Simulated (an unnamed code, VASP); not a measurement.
## Two plane-wave programs on RbP2

The input INCAR:

```
PREC     = Accurate       # precision mode
ENCUT    = 600            # plane-wave cutoff, eV
EDIFF    = 1E-6           # SCF threshold, eV
ISMEAR   = 0              # smearing method
SIGMA    = 0.1            # smearing width, eV
LREAL    = F              # projectors in reciprocal space
LASPH    = T              # aspherical terms in the spheres
NELM     = 60             # most SCF steps
ALGO     = Normal         # electronic algorithm
ISIF     = 3              # what is computed and relaxed
LWAVE    = F              # write WAVECAR
LCHARG   = F              # write CHGCAR
GGA      = PE             # functional
IBRION   = 2              # ionic algorithm
NSW      = 90             # ionic steps
EDIFFG   = -0.04          # ionic threshold
```

Contents of KPOINTS:

```
Automatic mesh
0
Gamma
  6 4 4
```

File POSCAR:

```
RbP2
1.0
    3.3782317500      0.0000000000      0.0000000000
    0.0000000000      4.3594800500      0.0000000000
    0.0000000000      0.0000000000      6.7198285700
Rb P
1 2
Direct
    0.5000000000      0.0000000000      0.0000000000
    0.0000000000      0.0000000000      0.5000000000
    0.5000000000      0.5000000000      0.5000000000
```

Input for the unnamed code:

```yaml
crystal:
  lattice:
    - [3.37823175, 0.0, 0.0]
    - [0.0, 4.35948005, 0.0]
    - [0.0, 0.0, 6.71982857]
  atoms:
    - { symbol: Rb, position: [0.5, 0.0, 0.0] }
    - { symbol: P, position: [0.0, 0.0, 0.5] }
    - { symbol: P, position: [0.5, 0.5, 0.5] }
basis:
  ecutwfc: 420
kpoints:
  mp_grid: { grid: [6, 4, 4] }
hamiltonian:
  xc: pbe
scf:
  occupations: { method: gaussian, width: 0.1 }
  lower_state_search: "off"
output:
  forces: true
  stress: true
  eigenvalues: true
relax:
  adjacent_minimum: "off"
  f_tol: 0.04
  max_steps: 70
  cell: { stress_tol: 0.4 }
```

Alike in both runs: task relaxation of cell and atoms; functional PBE; k mesh 6 × 4 × 4; occupations gaussian, width 0.1 eV; no spin polarisation.

```csv
,VASP,unnamed code
version,VASP 6.6.1,unnamed code
potentials or method,"VASP PAW PBE potentials, release 64 (Rb_sv, P), cutoff 600 eV","scalar-relativistic, plane waves, PAW"
valence electrons in the cell,19,19
```

|  | VASP | unnamed code | unnamed code less VASP |
| --- | --- | --- | --- |
| gap on the k mesh at the Fermi level, each at its own relaxed structure (eV) | none | none | - |
| relaxed volume (Å³/atom) | 24.25 | 24.23 | -0.021 |
| relaxed cell length with the largest relative difference (Å) | 3.532 | 3.529 | -0.0029 |

A gap of «none» marks a metal or a gap that the smearing closes.

The k mesh is coarse, so the values compare programs but aren't converged. Noted on VASP's run: the volume moved by over 15 %.

Time and hardware:

|  | unnamed code | VASP |
| --- | --- | --- |
| wall time | 18 s | not given |
| run on | 1 thread | 1 core |
| processor | Intel Xeon Platinum 8375C (Ice Lake) | Intel Xeon Platinum 8488C (Sapphire Rapids) |
| launch command | `dft run input.yaml --threads 1 --pin off --max-ram 2048MiB --backend cpu --events-out ev --progress --plain --runs-dir out` | `mpirun -np 1 vasp_std > vasp.out` |

Each time is that of a single run on a shared host, so it is rough. The unnamed code's time covers its whole relaxation, of 8 steps. The unnamed code was a development build.
